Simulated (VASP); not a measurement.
# MgI2 in VASP: single point with PBE

Aim: the single point of MgI2 with PBE.

All numbers are computed with VASP 6.6.1; they aren't measurements. Logs are shortened: lines on timing, memory, paths and dates and some standing lists are left out, and cuts for length are marked.

## (1) The cell of the first run

The cell holds a sheet with vacuum, 3 atoms: a = 4.206 Å, b = 4.206 Å, c = 30.600 Å, α = 90.00°, β = 90.00°, γ = 120.00°.

## (2) Single point, PBE

File INCAR:

```
PREC     = Accurate       # precision mode
ENCUT    = 520            # plane-wave cutoff, eV
EDIFF    = 1E-6           # SCF threshold, eV
ISMEAR   = 0              # smearing method
SIGMA    = 0.03           # smearing width, eV
LREAL    = F              # projectors in reciprocal space
LASPH    = T              # aspherical terms in the spheres
NELM     = 120            # most SCF steps
ALGO     = Normal         # electronic algorithm
ISIF     = 2              # what is computed and relaxed
LWAVE    = F              # write WAVECAR
LCHARG   = F              # write CHGCAR
LDIPOL   = T            
IDIPOL   = 3            
DIPOL    = 0.5 0.5 0.284
GGA      = PE             # functional
NBANDS   = 15             # bands
GGA_COMPAT= F            
NELMDL   = -8
```

File KPOINTS:

```
Automatic mesh
0
Gamma
  12 12 1
```

File POSCAR:

```
MgI2
1.0
    4.2058365820      0.0000000000      0.0000000000
   -2.1029182910      3.6423613242      0.0000000000
    0.0000000000      0.0000000000     30.5999999982
I Mg
2 1
Direct
    0.3333333333      0.6666666667      0.2296146538
    0.6666666667      0.3333333333      0.3390127972
    0.0000000000      0.0000000000      0.2843137255
```

Potentials or basis: VASP PAW PBE potentials, release 64 (I, Mg).

Launch:

```
> cat potpaw_PBE.64/I/POTCAR potpaw_PBE.64/Mg/POTCAR > POTCAR
> mpirun -np 1 vasp_std > vasp.out
```

OUTCAR:

```text
PREC = Accurate
   ENCUT = 520
   EDIFF = 1E-6
   ISMEAR = 0
   LREAL = F
   LASPH = T
   NELM = 120
   ISIF = 2
   GGA = PE
   NELMDL = -8

 ion  position               nearest neighbor table
   1  0.333  0.667  0.230-   3 2.95   3 2.95   3 2.95
   2  0.667  0.333  0.339-   3 2.95   3 2.95   3 2.95
   3  0.000  0.000  0.284-   1 2.95   2 2.95   2 2.95   1 2.95   2 2.95   1 2.95

  LATTYP: Found a hexagonal cell.
 ALAT       =     4.2058365820
 C/A-ratio  =     7.2756036526

  Lattice vectors:

 A1 = (   4.2058365820,   0.0000000000,   0.0000000000)
 A2 = (  -2.1029182910,   3.6423613242,   0.0000000000)
 A3 = (   0.0000000000,   0.0000000000,  30.5999999982)

Analysis of symmetry for initial positions (statically):
=====================================================================
 Subroutine PRICEL returns:
 Original cell was already a primitive cell.

 Routine SETGRP: Setting up the symmetry group for a
 hexagonal supercell.

 Subroutine GETGRP returns: Found 12 space group operations
 (whereof  6 operations were pure point group operations)
 out of a pool of 24 trial point group operations.

The static configuration has the point symmetry C_3v.
 The point group associated with its full space group is D_3d.

Analysis of symmetry for dynamics (positions and initial velocities):
=====================================================================
 Subroutine PRICEL returns:
 Original cell was already a primitive cell.

 Routine SETGRP: Setting up the symmetry group for a
 hexagonal supercell.

 Subroutine GETGRP returns: Found 12 space group operations
 (whereof  6 operations were pure point group operations)
 out of a pool of 24 trial point group operations.

The dynamic configuration has the point symmetry C_3v.
 The point group associated with its full space group is D_3d.

 Subroutine INISYM returns: Found 12 space group operations
 (whereof  6 operations are pure point group operations),
 and found     1 'primitive' translations

----------------------------------------------------------------------------------------

                                     Primitive cell

  volume of cell :     468.7668

  direct lattice vectors                    reciprocal lattice vectors
     4.205836582  0.000000000  0.000000000     0.237764825  0.137273586  0.000000000
    -2.102918291  3.642361324  0.000000000     0.000000000  0.274547172  0.000000000
     0.000000000  0.000000000 30.599999998     0.000000000  0.000000000  0.032679739

  length of vectors
     4.205836582  4.205836582 30.599999998     0.274547172  0.274547172  0.032679739

  position of ions in fractional coordinates (direct lattice)
     0.333333333  0.666666667  0.229614654
     0.666666667  0.333333333  0.339012797
     0.000000000  0.000000000  0.284313725

  ion indices of the primitive-cell ions
   primitive index   ion index
                 1           1
                 2           2
                 3           3

----------------------------------------------------------------------------------------

 KPOINTS: Automatic mesh

Automatic generation of k-mesh.
 Grid dimensions read from file:
 generate k-points for:   12   12    1

 Generating k-lattice:

  Cartesian coordinates                     Fractional coordinates (reciprocal lattice)
     0.019813735  0.011439465  0.000000000     0.083333333  0.000000000  0.000000000
     0.000000000  0.022878931  0.000000000     0.000000000  0.083333333  0.000000000
     0.000000000  0.000000000  0.032679739     0.000000000  0.000000000  1.000000000

  Length of vectors
     0.022878931  0.022878931  0.032679739

  Shift w.r.t. Gamma in fractional coordinates (k-lattice)
     0.000000000  0.000000000  0.000000000

 Subroutine IBZKPT returns following result:
 ===========================================

 Found     19 irreducible k-points:

 Following reciprocal coordinates:
            Coordinates               Weight
  0.000000  0.000000  0.000000      1.000000
  0.083333  0.000000  0.000000      6.000000
  0.166667  0.000000  0.000000      6.000000
  0.250000  0.000000  0.000000      6.000000
  0.333333  0.000000  0.000000      6.000000
  0.416667  0.000000  0.000000      6.000000
[... 11 lines left out ...]
  0.333333  0.250000  0.000000     12.000000
  0.333333  0.333333  0.000000      2.000000
   k-points           NKPTS =     19   k-points in BZ     NKDIM =     19   number of bands    NBANDS=     15
   number of dos      NEDOS =    301   number of ions     NIONS =      3
   total plane-waves  NPLWV = 245760
   dimension x,y,z NGX =    32 NGY =   32 NGZ =  240
   dimension x,y,z NGXF=    64 NGYF=   64 NGZF=  480
   ions per type =               2   1
   NGX,Y,Z   is equivalent  to a cutoff of  12.65, 12.65, 13.04 a.u.
   NGXF,Y,Z  is equivalent  to a cutoff of  25.30, 25.30, 26.08 a.u.
 SYSTEM =  unknown system
   PREC   = accura    normal or accurate (medium, high low for compatibility)
   ISTART =      0    job   : 0-new  1-cont  2-samecut
   ICHARG =      2    charge: 1-file 2-atom 10-const
   ISPIN  =      1    spin polarized calculation?
   LNONCOLLINEAR =      F non collinear calculations
   LSORBIT =      F    spin-orbit coupling
   LASPH  =      T    aspherical Exc in radial PAW
   ENCUT  =  520.0 eV  38.22 Ry    6.18 a.u.   7.82  7.82 56.90*2*pi/ulx,y,z
   NELM   =    120;   NELMIN=  2; NELMDL= -8     # of ELM steps
   EDIFF  = 0.1E-05   stopping-criterion for ELM
   LREAL  =      F    real-space projection
   EDIFFG = 0.1E-04   stopping-criterion for IOM
   NSW    =      0    number of steps for IOM
   IBRION =     -1    ionic relax: 0-MD 1-quasi-New 2-CG
   NFREE  =      0    steps in history (QN), initial steepest desc. (CG)
   ISIF   =      2    stress and relaxation
   ISYM   =      2    0-nonsym 1-usesym 2-fastsym
   POTIM  = 0.5000    time-step for ionic-motion
   TEBEG  =    0.0;   TEEND  =   0.0 temperature during run
   PSTRESS=    0.0 pullay stress
   NELECT =      16.0000    total number of electrons
   NUPDOWN=      -1.0000    fix difference up-down
   EMIN   =  10.00;   EMAX   =-10.00  energy-range for DOS
   EFERMI =   0.00;   METHOD = LEGACY
   ISMEAR =     0;   SIGMA  =   0.03  broadening in eV -4-tet -1-fermi 0-gaus
   EFERMI_NEDOS =   21; number of points for ismear=-14 and -15
   IALGO  =     38    algorithm
   IMIX   =      4    mixing-type and parameters
     AMIX     =   0.40;   BMIX     =  1.00
     AMIX_MAG =   1.60;   BMIX_MAG =  1.00
  volume/ion in A,a.u.               =     156.26      1054.46
  Fermi-wavevector in a.u.,A,eV,Ry     =   0.531042  1.003525  3.836925  0.282006
  Thomas-Fermi vector in A             =   1.553884
   LORBIT       =      0    0 simple, 1 ext, 2 COOP (PROOUT), +10 PAW based schemes
   GGA     = PE    functional components
   LHFCALC =     F    Hartree Fock is set to
   AEXX    =    0.0000 exact exchange contribution
   IVDW    =     0    specifies the selected vdW correction
   LEPSILON=     F    determine dielectric tensor
   LRPA    =     F    only Hartree local field effects (RPA)
 non-spin polarized calculation
 Gauss-broadening in eV      SIGMA  =   0.03
  energy-cutoff  :      520.00
  volume of cell :      468.77
 maximum number of plane-waves:     12680
 NGX is ok and might be reduce to    32

 dipolmoment           0.000000      0.000000     -0.000001 electrons x Angstroem

 number of electron      15.9999999 magnetization

 dipolmoment           0.000000      0.000000      0.000002 electrons x Angstroem

 Free energy of the ion-electron system (eV)
  ---------------------------------------------------
  ext. energy  EPLUGINS =         0.00000000
  ---------------------------------------------------
  free energy    TOTEN  =        -7.73339777 eV

  energy without entropy =       -7.73339777  energy(sigma->0) =       -7.73339777

 E-fermi :  -4.4483     XC(G=0):  -2.1382

 val. band max:       -4.5822082080   @ k =   0.0000   0.0000   0.0000
 cond. band min:      -0.9421658968   @ k =   0.5000   0.0000   0.0000
 fundamental gap:      3.6400423112
 Fermi energy:        -4.4483173691

 k-point     1 :       0.0000    0.0000    0.0000
  band No.  band energies     occupation
      1     -16.3135      2.00000
      2     -15.8089      2.00000
      3      -7.4354      2.00000
      4      -5.1502      2.00000
      5      -4.8504      2.00000
      6      -4.8504      2.00000
      7      -4.5822      2.00000
      8      -4.5822      2.00000
      9      -0.6068      0.00000
     10       0.3133      0.00000
     11       1.4881      0.00000
     12       1.5365      0.00000
     13       1.9663      0.00000
     14       2.0997      0.00000
     15       2.0997      0.00000

 k-point     2 :       0.0833    0.0000    0.0000
  band No.  band energies     occupation
      1     -16.2811      2.00000
      2     -15.7894      2.00000
      3      -7.4062      2.00000
      4      -5.2705      2.00000
      5      -4.9988      2.00000
      6      -4.9365      2.00000
      7      -4.8010      2.00000
      8      -4.5932      2.00000
      9      -0.3610      0.00000
     10       0.5928      0.00000
     11       1.4643      0.00000
     12       1.5268      0.00000
     13       1.9565      0.00000
     14       2.1498      0.00000
     15       2.2234      0.00000
[... 275 lines left out ...]
      3      -7.6460      2.00000
      4      -6.9925      2.00000
      5      -6.6881      2.00000
      6      -6.1682      2.00000
      7      -5.3778      2.00000
      8      -5.1410      2.00000
      9      -0.1741      0.00000
     10       1.7589      0.00000
     11       2.0707      0.00000
     12       2.6822      0.00000
     13       3.0791      0.00000
     14       3.7454      0.00000
     15       3.8480      0.00000

 k-point    19 :       0.3333    0.3333    0.0000
  band No.  band energies     occupation
      1     -15.5740      2.00000
      2     -15.5740      2.00000
      3      -7.5799      2.00000
      4      -6.8837      2.00000
      5      -6.8837      2.00000
      6      -6.3806      2.00000
      7      -5.2571      2.00000
      8      -5.2571      2.00000
      9      -0.1495      0.00000
     10       1.9274      0.00000
     11       1.9274      0.00000
     12       3.3365      0.00000
     13       3.4938      0.00000
     14       3.7713      0.00000
     15       3.7713      0.00000

------------------------ aborting loop because EDIFF is reached ----------------------------------------

 vacuum level on the upper side and lower side of the slab       (xc-potential included)        -0.006        -0.006

  FORCE on cell =-STRESS in cart. coord.  units (eV):
  Direction    XX          YY          ZZ          XY          YZ          ZX
  --------------------------------------------------------------------------------------
  -------------------------------------------------------------------------------------
  Total       -0.0478148     -0.0478148     -0.0409355     -0.0000000      0.0000000      0.0000000
  in kB       -0.1634241     -0.1634241     -0.1399116     -0.0000000      0.0000000      0.0000000
  external PRESSURE =      -0.1555866 kB  Pullay stress =       0.0000000 kB

 VOLUME and BASIS-vectors are now :
 -----------------------------------------------------------------------------
  energy-cutoff  :      520.00
  volume of cell :      468.77
      direct lattice vectors                 reciprocal lattice vectors
     4.205836582  0.000000000  0.000000000     0.237764825  0.137273586  0.000000000
    -2.102918291  3.642361324  0.000000000     0.000000000  0.274547172  0.000000000
     0.000000000  0.000000000 30.599999998     0.000000000  0.000000000  0.032679739

 POSITION                                       TOTAL-FORCE (eV/Angst)
 -----------------------------------------------------------------------------------
     -0.00000      2.42824      7.02621         0.000000     -0.000000      0.011506
      2.10292      1.21412     10.37379        -0.000000      0.000000     -0.011506
      0.00000      0.00000      8.70000         0.000000     -0.000000      0.000000
 -----------------------------------------------------------------------------------
    total drift:                               -0.000000      0.000000      0.000011

  FREE ENERGIE OF THE ION-ELECTRON SYSTEM (eV)
  ---------------------------------------------------
  free  energy   TOTEN  =        -7.7333977717 eV

  energy  without entropy=       -7.7333977717  energy(sigma->0) =       -7.73339777

 vacuum level on the upper side and lower side of the slab         1.882         1.882
```

Wall time 3.5 min (1 thread of Intel Xeon 8481C, shared host); peak memory 0.61 GiB.

What came out:

* Free energy: -7.7334 eV
* Largest force: 0.012 eV/Å
* Band gap on the k mesh: 3.64 eV (least direct gap 3.98 eV)

Forces in eV/Å, atoms in the order of the input:
```
I    0.000  0.000  0.012
I    0.000  0.000 -0.012
Mg   0.000  0.000  0.000
```

Caveat: spin-orbit coupling is left out, which moves the levels of the heavy elements.
